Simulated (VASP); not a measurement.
Set up this calculation in VASP 6.6.1, as the native input.

| Item | Value |
| --- | --- |
| Task | single point |
| Functional | LDA |
| Potentials or basis | VASP PAW LDA potentials, release 64 (Au) |
| Cutoff | 520 eV |
| k mesh | 13 × 13 × 1 |
| Occupations | fermi-dirac, width 0.05 eV |
| Spin | no spin polarisation |
| Dipole correction | yes |
| k mesh for the DOS | 20 × 20 × 1 |
| Occupations for the DOS | tetrahedron |
| Further INCAR settings | ALGO = Normal; EDIFF = 1e-06 |

The system is Au, a slab with vacuum.

```
CELL_PARAMETERS angstrom
2.86261 0.00000 0.00000
-1.43130 2.47909 0.00000
0.00000 0.00000 25.34920
ATOMIC_POSITIONS crystal
Au 0.83333 0.16667 0.31559
Au 0.16667 0.83333 0.40780
Au 0.50000 0.50000 0.50000
Au 0.83333 0.16667 0.59220
Au 0.16667 0.83333 0.68441
```

One way to write it, as run:

POSCAR

```
Au
1.0
    2.8626073071      0.0000000000      0.0000000000
   -1.4313036535      2.4790906490      0.0000000000
    0.0000000000      0.0000000000     25.3492000000
Au
5
Direct
    0.8333333330      0.1666666670      0.3155910974
    0.1666666670      0.8333333330      0.4077955484
    0.5000000000      0.5000000000      0.5000000000
    0.8333333330      0.1666666670      0.5922044516
    0.1666666670      0.8333333330      0.6844089026
```

INCAR.step1

```
SYSTEM = Au
PREC = Accurate ; ENCUT = 520
EDIFF = 1E-6 ; ISMEAR = -1
SIGMA = 0.05 ; LREAL = .False.
LASPH = .True. ; NELM = 80
ALGO = Normal ; ISIF = 2
LWAVE = .False. ; LCHARG = .True.
LMAXMIX = 4 ; LDIPOL = .True.
IDIPOL = 3 ; DIPOL = 0.5 0.5 0.500
NBANDS = 36
```

KPOINTS.step1

```
regular mesh
0
Gamma
  13 13 1
  0 0 0
```

INCAR.step2

```
SYSTEM = Au
PREC = Accurate ; ENCUT = 520
EDIFF = 1E-6 ; ISMEAR = -5
SIGMA = 0.05 ; LREAL = .False.
LASPH = .True. ; NELM = 80
ALGO = Normal ; ISIF = 2
LWAVE = .False. ; LCHARG = .False.
LMAXMIX = 4 ; LDIPOL = .True.
IDIPOL = 3 ; DIPOL = 0.5 0.5 0.500
LORBIT = 11 ; NEDOS = 2001
ICHARG = 11
```

KPOINTS.step2

```
regular mesh
0
Gamma
  20 20 1
  0 0 0
```

Potentials or basis: VASP PAW LDA potentials, release 64 (Au).

Run with:

```sh
$ cat potpaw_LDA.64/Au/POTCAR > POTCAR
$ cp INCAR.step1 INCAR
$ cp KPOINTS.step1 KPOINTS
$ mpirun -np 1 vasp_std > vasp.out
$ cp INCAR.step2 INCAR
$ cp KPOINTS.step2 KPOINTS
$ mpirun -np 1 vasp_std > vasp.out
```

It gave:

The valence electrons inside the program's atomic spheres are Au 9.61, 9.68, 9.70 (each value once).

Wall time 9.1 min on 1 thread of Intel Xeon 8259CL (shared host), peak memory 0.34 GiB.
